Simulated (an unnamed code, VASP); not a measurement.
# Ga2AsP in VASP and in the unnamed code

INCAR

```
PREC = Accurate
ENCUT = 520
EDIFF = 1E-7
ISMEAR = 0
SIGMA = 0.01
LREAL = False
LASPH = True
NELM = 60
ALGO = Normal
ISIF = 2
LWAVE = False
LCHARG = False
GGA = PE
NBANDS = 26
```

The input KPOINTS:

```
Automatic mesh
0
Gamma
  6 6 4
```

POSCAR

```
Ga2AsP
1.0
    4.0563921955      0.0000000000      0.0000000000
    0.0000000000      4.0563921955      0.0000000000
    0.0000000000      0.0000000000      5.7272899492
P Ga As
1 2 1
Direct
    0.0000000000      0.0000000000      0.0000000000
    0.0000000000      0.5000000000      0.7590371077
    0.5000000000      0.0000000000      0.2409628923
    0.5000000000      0.5000000000      0.5000000000
```

Input for the unnamed code:

```yaml
crystal:
  lattice:
    - [4.0563921955, 0.0, 0.0]
    - [0.0, 4.0563921955, 0.0]
    - [0.0, 0.0, 5.7272899492]
  atoms:
    - { symbol: P, position: [0.0, 0.0, 0.0] }
    - { symbol: Ga, position: [0.0, 0.5, 0.7590371077] }
    - { symbol: As, position: [0.5, 0.5, 0.5] }
    - { symbol: Ga, position: [0.5, 0.0, 0.2409628923] }
kpoints:
  mp_grid: { grid: [6, 6, 4] }
hamiltonian:
  xc: pbe
scf:
  occupations: { method: fixed }
  n_extra_bands: 5
output:
  forces: true
  stress: true
  eigenvalues: true
```

Alike in both runs: task single point; functional PBE; k mesh 6 × 6 × 4; no spin polarisation.

```csv
,VASP,unnamed code
version,VASP 6.6.1,unnamed code
potentials or method,"VASP PAW PBE potentials, release 64 (P, Ga_d, As)","plane waves, PAW"
plane-wave cutoff (eV),520,420
occupations,"gaussian, width 0.01 eV",fixed
valence electrons in the cell,36,46
```

```csv
,VASP,unnamed code,unnamed code less VASP
gap on the k mesh at the Fermi level (eV),0.38,0.38,+0.002
pressure (GPa),-3.4,-3.5,-0.09
rms of the force components (eV/Å),0.003,0.007,+0.0044
```

VASP's potentials hold 36 valence electrons a cell and the unnamed code's 46, so a difference there can come from the potentials and not from the codes.

Time and hardware:

|  | VASP | unnamed code |
| --- | --- | --- |
| wall time | not given | 3.4 s |
| run on | 1 core | 2 threads |
| processor | Intel Xeon 6975P-C (Granite Rapids) | Arm Neoverse V2 |
| launch command | `mpirun -np 1 vasp_std > vasp.out` | `dft run input.yaml --threads 2 --pin off --max-ram 2764MiB --backend cpu --events-out ev --progress --plain --runs-dir out` |

Each time is that of a single run on a host shared with other jobs, which can slow it. A run may also have computed things that aren't shown. The unnamed code was a development build.
